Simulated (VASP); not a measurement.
# BaF2 (Fm-3m) in VASP: further runs, part 2 of 2

VASP 6.6.1. The steps go on from the part before.

## 3. Single point, PBE (strain -2.0%)

File INCAR:

```
ALGO = Normal ; EDIFF = 1E-6
ENCUT = 600 ; GGA = PE
GGA_COMPAT = F ; ISIF = 2
ISMEAR = -1 ; LASPH = T
LCHARG = F ; LREAL = F
LWAVE = F ; NBANDS = 19
NELM = 120 ; PREC = Accurate
SIGMA = 0.02
```

File KPOINTS:

```
k-points
0
Gamma
  8 8 8
```

File POSCAR:

```
BaF2
1.0
    0.0000000000      3.0352204963      3.0352204963
    3.0352204963      0.0000000000      3.0352204963
    3.0352204963      3.0352204963      0.0000000000
Ba F
1 2
Direct
    0.0000000000      0.0000000000      0.0000000000
    0.2500000000      0.2500000000      0.2500000000
    0.7500000000      0.7500000000      0.7500000000
```

Potentials or basis: VASP PAW PBE potentials, release 64 (Ba_sv, F).

Started as:

```bash
$ cat potpaw_PBE.64/Ba_sv/POTCAR potpaw_PBE.64/F/POTCAR > POTCAR
$ mpirun -np 1 vasp_std > vasp.out
```

OUTCAR:

```text
EDIFF = 1E-6
   ENCUT = 600
   GGA = PE
   ISIF = 2
   ISMEAR = -1
   LASPH = T
   LREAL = F
   NELM = 120
   PREC = Accurate

 ion  position               nearest neighbor table
   1  0.000  0.000  0.000-   2 2.63   3 2.63   3 2.63   3 2.63   3 2.63   2 2.63   2 2.63   2 2.63

   2  0.250  0.250  0.250-   1 2.63   1 2.63   1 2.63   1 2.63
   3  0.750  0.750  0.750-   1 2.63   1 2.63   1 2.63   1 2.63

  LATTYP: Found a face centered cubic cell.
 ALAT       =     6.0704409926

  Lattice vectors:

 A1 = (   0.0000000000,   3.0352204963,   3.0352204963)
 A2 = (   3.0352204963,   0.0000000000,   3.0352204963)
 A3 = (   3.0352204963,   3.0352204963,   0.0000000000)

Analysis of symmetry for initial positions (statically):
=====================================================================
 Subroutine PRICEL returns:
 Original cell was already a primitive cell.

 Routine SETGRP: Setting up the symmetry group for a
 face centered cubic supercell.

 Subroutine GETGRP returns: Found 48 space group operations
 (whereof 48 operations were pure point group operations)
 out of a pool of 48 trial point group operations.

The static configuration has the point symmetry O_h .

Analysis of symmetry for dynamics (positions and initial velocities):
=====================================================================
 Subroutine PRICEL returns:
 Original cell was already a primitive cell.

 Routine SETGRP: Setting up the symmetry group for a
 face centered cubic supercell.

 Subroutine GETGRP returns: Found 48 space group operations
 (whereof 48 operations were pure point group operations)
 out of a pool of 48 trial point group operations.

[... 108 lines left out ...]
   ISIF   =      2    stress and relaxation
   ISYM   =      2    0-nonsym 1-usesym 2-fastsym
   POTIM  = 0.5000    time-step for ionic-motion
   TEBEG  =    0.0;   TEEND  =   0.0 temperature during run
   PSTRESS=    0.0 pullay stress
   NELECT =      24.0000    total number of electrons
   NUPDOWN=      -1.0000    fix difference up-down
   EMIN   =  10.00;   EMAX   =-10.00  energy-range for DOS
   EFERMI =   0.00;   METHOD = LEGACY
   ISMEAR =    -1;   SIGMA  =   0.02  broadening in eV -4-tet -1-fermi 0-gaus
   EFERMI_NEDOS =   21; number of points for ismear=-14 and -15
   IALGO  =     38    algorithm
   IMIX   =      4    mixing-type and parameters
     AMIX     =   0.40;   BMIX     =  1.00
     AMIX_MAG =   1.60;   BMIX_MAG =  1.00
  volume/ion in A,a.u.               =      18.64       125.80
  Fermi-wavevector in a.u.,A,eV,Ry     =   1.234843  2.333514 20.746663  1.524837
  Thomas-Fermi vector in A             =   2.369516
   LORBIT       =      0    0 simple, 1 ext, 2 COOP (PROOUT), +10 PAW based schemes
   GGA     = PE    functional components
   LHFCALC =     F    Hartree Fock is set to
   AEXX    =    0.0000 exact exchange contribution
   IVDW    =     0    specifies the selected vdW correction
   LEPSILON=     F    determine dielectric tensor
   LRPA    =     F    only Hartree local field effects (RPA)
 non-spin polarized calculation
  energy-cutoff  :      600.00
  volume of cell :       55.92
 maximum number of plane-waves:      1892
 NGX is ok and might be reduce to    36

 number of electron      23.9999990 magnetization

 Free energy of the ion-electron system (eV)
  ---------------------------------------------------
  ext. energy  EPLUGINS =         0.00000000
  ---------------------------------------------------
  free energy    TOTEN  =       -17.00254966 eV

  energy without entropy =      -17.00254966  energy(sigma->0) =      -17.00254966

 E-fermi :  -1.3180     XC(G=0):  -8.9954

 val. band max:       -1.7907026328   @ k =  -0.2500   0.2500   0.0000
 cond. band min:       5.2445144200   @ k =   0.0000   0.0000   0.0000
 fundamental gap:      7.0352170528
 Fermi energy:        -1.3180479429

 k-point     1 :       0.0000    0.0000    0.0000
  band No.  band energies     occupation
      1     -24.7686      2.00000
      2     -20.8402      2.00000
      3     -20.6829      2.00000
      4      -9.4920      2.00000
      5      -9.4920      2.00000
      6      -9.4920      2.00000
[... 505 lines left out ...]
      6      -9.6632      2.00000
[... 11 lines left out ...]
     18      11.2486      0.00000
     19      12.8132      0.00000

 [... further k-points ...]
[... 5 lines left out ...]
  --------------------------------------------------------------------------------------
  -------------------------------------------------------------------------------------
  Total        2.4589308      2.4589308      2.4589308     -0.0000000     -0.0000000      0.0000000
  in kB       70.4459716     70.4459716     70.4459716     -0.0000000     -0.0000000      0.0000000
  external PRESSURE =      70.4459716 kB  Pullay stress =       0.0000000 kB

 VOLUME and BASIS-vectors are now :
 -----------------------------------------------------------------------------
  energy-cutoff  :      600.00
  volume of cell :       55.92
      direct lattice vectors                 reciprocal lattice vectors
     0.000000000  3.035220496  3.035220496    -0.164732678  0.164732678  0.164732678
     3.035220496  0.000000000  3.035220496     0.164732678 -0.164732678  0.164732678
     3.035220496  3.035220496  0.000000000     0.164732678  0.164732678 -0.164732678

 POSITION                                       TOTAL-FORCE (eV/Angst)
 -----------------------------------------------------------------------------------
      0.00000      0.00000      0.00000         0.000000     -0.000000      0.000000
      1.51761      1.51761      1.51761        -0.000000      0.000000      0.000000
      4.55283      4.55283      4.55283        -0.000000     -0.000000     -0.000000
 -----------------------------------------------------------------------------------
    total drift:                                0.000000      0.000000      0.000000

  FREE ENERGIE OF THE ION-ELECTRON SYSTEM (eV)
  ---------------------------------------------------
  free  energy   TOTEN  =       -17.0025496616 eV

  energy  without entropy=      -17.0025496616  energy(sigma->0) =      -17.00254966
```

OSZICAR:

```text
N       E                     dE             d eps       ncg     rms          rms(c)
DAV:   1     0.152101175240E+03    0.15210E+03   -0.14182E+04  1102   0.133E+03
DAV:   2    -0.114523197780E+02   -0.16355E+03   -0.15866E+03  1363   0.280E+02
DAV:   3    -0.186324387196E+02   -0.71801E+01   -0.71509E+01  1369   0.575E+01
DAV:   4    -0.187429228294E+02   -0.11048E+00   -0.11036E+00  1328   0.689E+00
DAV:   5    -0.187456586975E+02   -0.27359E-02   -0.27357E-02  1291   0.788E-01    0.894E+00
DAV:   6    -0.169724092312E+02    0.17732E+01   -0.72023E+00  1150   0.222E+01    0.464E+00
DAV:   7    -0.169764450056E+02   -0.40358E-02   -0.35131E-01  1217   0.433E+00    0.244E+00
DAV:   8    -0.169945847728E+02   -0.18140E-01   -0.68459E-02  1111   0.275E+00    0.366E-01
DAV:   9    -0.169996417491E+02   -0.50570E-02   -0.16646E-02  1185   0.923E-01    0.136E-01
DAV:  10    -0.170025534796E+02   -0.29117E-02   -0.37594E-03  1166   0.424E-01    0.600E-02
DAV:  11    -0.170025629770E+02   -0.94974E-05   -0.65936E-04  1307   0.196E-01    0.404E-02
DAV:  12    -0.170025490333E+02    0.13944E-04   -0.14249E-04  1153   0.849E-02    0.404E-03
DAV:  13    -0.170025496616E+02   -0.62827E-06   -0.38190E-06  1272   0.159E-02
   1 F= -.17002550E+02 E0= -.17002550E+02  d E =-.336659E-11
```

stdout:

```text
POSCAR found type information on POSCAR BaF
 POSCAR found :  2 types and       3 ions
 scaLAPACK will be used
 LDA part: xc-table for (Slater+PW92), standard interpolation
 POSCAR, INCAR and KPOINTS ok, starting setup
 FFT: planning ... GRIDC
 FFT: planning ... GRID_SOFT
 FFT: planning ... GRID
 WAVECAR not read
 entering main loop
```

Run time: 43 s. Hardware: 1 thread of Intel Xeon 6975P-C (Granite Rapids), shared host; peak memory 0.21 GiB.

What came out:

| Property | Result |
| --- | --- |
| Free energy | -17.0025 eV |
| Pressure | 7.0 GPa |
| Band gap on the k mesh | 7.04 eV (least direct gap 7.16 eV) |

Caveat: the cell differs from its parent crystal (strain -2.0%); the cell stands under pressure; spin-orbit coupling is left out, which moves the levels of the heavy elements.
